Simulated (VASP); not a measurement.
# TiH (P1) in VASP: a series of runs, part 2 of 2

VASP 6.6.1.

### Step 3. Single point, PBEsol

This run uses another cell than the first one, of 9.92 Å³/atom.

File INCAR:

```
SYSTEM = TiH
PREC     = Accurate       ! precision mode
ENCUT    = 500            ! plane-wave cutoff, eV
EDIFF    = 1E-6           ! SCF threshold, eV
ISMEAR   = 1              ! smearing method
SIGMA    = 0.1            ! smearing width, eV
LREAL    = .FALSE.        ! projectors in reciprocal space
LASPH    = .TRUE.         ! aspherical terms in the spheres
NELM     = 120            ! most SCF steps
ALGO     = Normal         ! electronic algorithm
ISIF     = 2              ! what is computed and relaxed
LWAVE    = .FALSE.        ! write WAVECAR
LCHARG   = .TRUE.         ! write CHGCAR
GGA      = PS             ! functional
LELF     = .TRUE.         ! ELF
LVHAR    = .TRUE.       
NBANDS   = 21             ! bands
GGA_COMPAT= .FALSE.
```

File KPOINTS:

```
Automatic mesh
0
G
  5 5 4
  0 0 0
```

File POSCAR:

```
TiH
1.0
    2.9474900000      0.0000000000      0.0000000000
    0.0000000000      2.9474900000      0.0000000000
    0.0000000000      0.0000000000      4.5681400000
Ti H
2 2
Direct
    0.5308100000      0.0181700000      0.4781000000
    0.9962100000      0.5131300000      0.0159000000
    0.0089300000      0.9767900000      0.2512800000
    0.0058400000      0.9969000000      0.7335500000
```

Potentials or basis: VASP PAW PBE potentials, release 64 (Ti_sv, H).

Started as:

```console
> cat potpaw_PBE.64/Ti_sv/POTCAR potpaw_PBE.64/H/POTCAR > POTCAR
> mpirun -np 1 vasp_std > vasp.out
```

OUTCAR:

```text
SYSTEM = TiH
   PREC = Accurate
   ENCUT = 500
   EDIFF = 1E-6
   ISMEAR = 1
   LREAL = .FALSE.
   LASPH = .TRUE.
   NELM = 120
   ISIF = 2
   GGA = PS

 ion  position               nearest neighbor table
   1  0.531  0.018  0.478-   3 1.75   4 1.82   3 1.86   2 2.91
   2  0.996  0.513  0.016-   3 1.74   1 2.91
   3  0.009  0.977  0.251-   2 1.74   1 1.75   1 1.86
   4  0.006  0.997  0.734-   1 1.82

  LATTYP: Found a simple tetragonal cell.
 ALAT       =     2.9474900000
 C/A-ratio  =     1.5498407119

[... 773 lines left out ...]
  Direction    XX          YY          ZZ          XY          YZ          ZX
  --------------------------------------------------------------------------------------
  -------------------------------------------------------------------------------------
  Total       -0.1419531     -0.8917425     -0.2404047     -0.0300534      0.6293498     -0.0875117
  in kB       -5.7307489    -36.0002881     -9.7053126     -1.2132772     25.4073055     -3.5329103
  external PRESSURE =     -17.1454499 kB  Pullay stress =       0.0000000 kB

 VOLUME and BASIS-vectors are now :
 -----------------------------------------------------------------------------
  energy-cutoff  :      500.00
  volume of cell :       39.69
      direct lattice vectors                 reciprocal lattice vectors
     2.947490000  0.000000000  0.000000000     0.339271719  0.000000000  0.000000000
     0.000000000  2.947490000  0.000000000     0.000000000  0.339271719  0.000000000
     0.000000000  0.000000000  4.568140000     0.000000000  0.000000000  0.218907477

 POSITION                                       TOTAL-FORCE (eV/Angst)
 -----------------------------------------------------------------------------------
      1.56456      0.05356      2.18403        -0.957065     -0.141906      0.871966
      2.93632      1.51245      0.07263         0.221572     -0.783444     -1.236039
      0.02632      2.87908      1.14788         0.441056      0.754870     -0.059910
      0.01721      2.93835      3.35096         0.294436      0.170479      0.423982
 -----------------------------------------------------------------------------------
    total drift:                               -0.000108     -0.000084     -0.000200

  FREE ENERGIE OF THE ION-ELECTRON SYSTEM (eV)
  ---------------------------------------------------
  free  energy   TOTEN  =       -24.7732096856 eV

  energy  without entropy=      -24.7728684146  energy(sigma->0) =      -24.77309593
```

It took 50 s on 1 thread of Intel Xeon 8259CL, shared host; peak memory 0.17 GiB.

What came out:

```yaml
Free_energy: -24.7732 eV
Pressure: -1.7 GPa
Largest_force: 1.480 eV/Å
Band_gap_on_the_k_mesh: zero (bands 13 and 14 overlap by 0.39 eV)
```

Forces on the atoms (eV/Å):
```
Ti  -0.957 -0.142  0.872
Ti   0.222 -0.783 -1.236
H    0.441  0.755 -0.060
H    0.294  0.170  0.424
```

Caveat: the k points lie up to 0.43 Å⁻¹ apart; the PAW data sets were made with another functional, which shifts forces and pressure a little.

### Step 4. Single point, PBEsol

This run uses another cell than the first one, of 9.92 Å³/atom.

File INCAR:

```
SYSTEM = TiH
  ALGO = Normal
  EDIFF = 1E-6
  ENCUT = 500
  GGA = PS
  GGA_COMPAT = .False.
  ISIF = 2
  ISMEAR = 1
  LASPH = .True.
  LCHARG = .True.
  LELF = .True.
  LREAL = .False.
  LVHAR = .True.
  LWAVE = .False.
  NBANDS = 21
  NELM = 120
  PREC = Accurate
  SIGMA = 0.1
```

File KPOINTS:

```
k-points
0
Gamma
  5 5 4
  0 0 0
```

POSCAR, as its differences from that of step 3:

```diff
@@ -8,3 +8,3 @@
 Direct
-    0.5308100000      0.0181700000      0.4781000000
+    0.5308100000      0.0181700000      0.4791945374
     0.9962100000      0.5131300000      0.0159000000
```

Started as:

```console
> cat potpaw_PBE.64/Ti_sv/POTCAR potpaw_PBE.64/H/POTCAR > POTCAR
> mpirun -np 1 vasp_std > vasp.out
```

It took 51 s on 1 thread of Intel Xeon 8259CL, shared host; peak memory 0.17 GiB.

The run converged. Its results:

| Property | Result |
| --- | --- |
| Free energy | -24.7774 eV |
| Pressure | -1.7 GPa |
| Largest force | 1.463 eV/Å |
| Band gap on the k mesh | zero (bands 13 and 14 overlap by 0.40 eV) |

Forces on the atoms (eV/Å):
```
Ti  -0.956 -0.143  0.816
Ti   0.222 -0.784 -1.215
H    0.432  0.758 -0.042
H    0.301  0.169  0.441
```

Stress tensor (GPa, compression positive):
```
-0.60 -0.12 -0.30
-0.12 -3.57  2.53
-0.30  2.53 -1.01
```

Levels at points of the mesh, in eV from the Fermi level:
| k point | band 9 | band 10 | band 11 | band 12 | band 13 | band 14 | band 15 | band 16 | band 17 | band 18 |
| --- | --- | --- | --- | --- | --- | --- | --- | --- | --- | --- |
| (0.00, 0.00, 0.00) | -9.12 | -3.88 | -2.74 | -2.33 | 0.04 | 0.57 | 0.59 | 1.67 | 2.35 | 3.03 |
| (0.00, 0.00, 0.50) | -7.52 | -7.00 | -1.62 | -1.10 | -0.42 | 0.58 | 1.22 | 1.32 | 1.94 | 1.94 |

Caveat: the k points lie up to 0.43 Å⁻¹ apart; the PAW data sets were made with another functional, which shifts forces and pressure a little.

### Step 5. Single point, PBEsol

This run uses another cell than the first one, of 9.92 Å³/atom.

File INCAR:

```
ALGO = Normal
EDIFF = 1E-6
ENCUT = 500
GGA = PS
GGA_COMPAT = F
ISIF = 2
ISMEAR = 1
LASPH = T
LCHARG = F
LREAL = F
LWAVE = F
NBANDS = 21
NELM = 120
PREC = Accurate
SIGMA = 0.1
```

File KPOINTS:

```
k-points
0
Gamma
  5 5 4
```

POSCAR, as its differences from that of step 4:

```diff
@@ -8,3 +8,3 @@
 Direct
-    0.5308100000      0.0181700000      0.4791945374
+    0.5308100000      0.0181700000      0.4770054626
     0.9962100000      0.5131300000      0.0159000000
```

Started as:

```console
> cat potpaw_PBE.64/Ti_sv/POTCAR potpaw_PBE.64/H/POTCAR > POTCAR
> mpirun -np 1 vasp_std > vasp.out
```

Run time: 47 s. Hardware: 1 thread of Intel Xeon 8259CL, shared host; peak memory 0.17 GiB.

The run converged. Its results:

```yaml
Free_energy: -24.7687 eV
Pressure: -1.7 GPa
Largest_force: 1.498 eV/Å
Band_gap_on_the_k_mesh: zero (bands 13 and 14 overlap by 0.38 eV)
```

Forces on the atoms (eV/Å):
```
Ti  -0.958 -0.140  0.929
Ti   0.221 -0.783 -1.258
H    0.450  0.752 -0.078
H    0.287  0.172  0.407
```

Stress tensor (GPa, compression positive):
```
-0.50 -0.12 -0.40
-0.12 -3.58  2.55
-0.40  2.55 -0.88
```

Levels at points of the mesh, in eV from the Fermi level:
```tsv
k point	band 11	band 12	band 13	band 14	band 15	band 16
(0.00, 0.00, 0.00)	-2.74	-2.33	0.04	0.56	0.58	1.68
(0.00, 0.00, 0.50)	-1.64	-1.10	-0.44	0.61	1.21	1.31
```

Caveat: the k points lie up to 0.43 Å⁻¹ apart; the PAW data sets were made with another functional, which shifts forces and pressure a little.

### Step 6. Single point, PBEsol

This run uses another cell than the first one, of 9.92 Å³/atom.

File INCAR:

```
PREC     = Accurate       # precision mode
ENCUT    = 500            # plane-wave cutoff, eV
EDIFF    = 1E-6           # SCF threshold, eV
ISMEAR   = 1              # smearing method
SIGMA    = 0.1            # smearing width, eV
LREAL    = F              # projectors in reciprocal space
LASPH    = T              # aspherical terms in the spheres
NELM     = 120            # most SCF steps
ALGO     = Normal         # electronic algorithm
ISIF     = 2              # what is computed and relaxed
LWAVE    = F              # write WAVECAR
LCHARG   = F              # write CHGCAR
GGA      = PS             # functional
NBANDS   = 21             # bands
GGA_COMPAT= F
```

File KPOINTS:

```
regular mesh
0
Gamma
  5 5 4
```

POSCAR, as its differences from that of step 5:

```diff
@@ -8,3 +8,3 @@
 Direct
-    0.5308100000      0.0181700000      0.4770054626
+    0.5308100000      0.0181700000      0.4824781495
     0.9962100000      0.5131300000      0.0159000000
```

Potentials or basis: VASP PAW PBE potentials, release 64 (Ti_sv, H).

Started as:

```console
> cat potpaw_PBE.64/Ti_sv/POTCAR potpaw_PBE.64/H/POTCAR > POTCAR
> mpirun -np 1 vasp_std > vasp.out
```

It took 55 s on 1 thread of Intel Xeon 8259CL, shared host; peak memory 0.17 GiB.

The run converged. Its results:

| Quantity | Value |
| --- | --- |
| Free energy | -24.7884 eV |
| Pressure | -1.9 GPa |
| Largest force | 1.412 eV/Å |
| Band gap on the k mesh | zero (bands 13 and 14 overlap by 0.42 eV) |

Forces in eV/Å, atoms in the order of the input:
```
Ti  -0.953 -0.148  0.648
Ti   0.223 -0.785 -1.152
H    0.407  0.767  0.012
H    0.323  0.166  0.492
```

Stress tensor (GPa, compression positive):
```
-0.79 -0.11 -0.14
-0.11 -3.63  2.51
-0.14  2.51 -1.25
```

Levels at points of the mesh, in eV from the Fermi level:
| k point | band 10 | band 11 | band 12 | band 13 | band 14 | band 15 | band 16 | band 17 |
| --- | --- | --- | --- | --- | --- | --- | --- | --- |
| (0.00, 0.00, 0.00) | -3.87 | -2.72 | -2.32 | 0.04 | 0.58 | 0.60 | 1.65 | 2.36 |
| (0.00, 0.00, 0.50) | -7.01 | -1.58 | -1.11 | -0.38 | 0.53 | 1.24 | 1.34 | 1.93 |

Caveat: the k points lie up to 0.43 Å⁻¹ apart; the PAW data sets were made with another functional, which shifts forces and pressure a little.

### Step 7. Overview

```tsv
cell	gap on the mesh (eV)	pressure (GPa)	largest force (eV/Å)
a = 2.943, b = 2.943, c = 4.561 Å, 4 atoms, atomic positions A	none	-1.0	1.50
a = 2.947, b = 2.947, c = 4.568 Å, 4 atoms, atomic positions A	none	-1.7	1.50
a = 2.947, b = 2.947, c = 4.568 Å, 4 atoms, atomic positions B	none	-1.9	1.41
```

Alike in all rows: task single point; level PBEsol; potentials or basis VASP PAW PBE potentials, release 64 (Ti_sv, H); no spin polarisation; k mesh 5 × 5 × 4; cutoff (eV) 500; smearing methfessel-paxton 0.1 eV.

Caveats: all runs use coarse meshes; the PAW data sets were made with another functional, which shifts forces and pressure a little.

Total energies depend on the potentials used, so only differences within one code and one set of settings carry meaning.
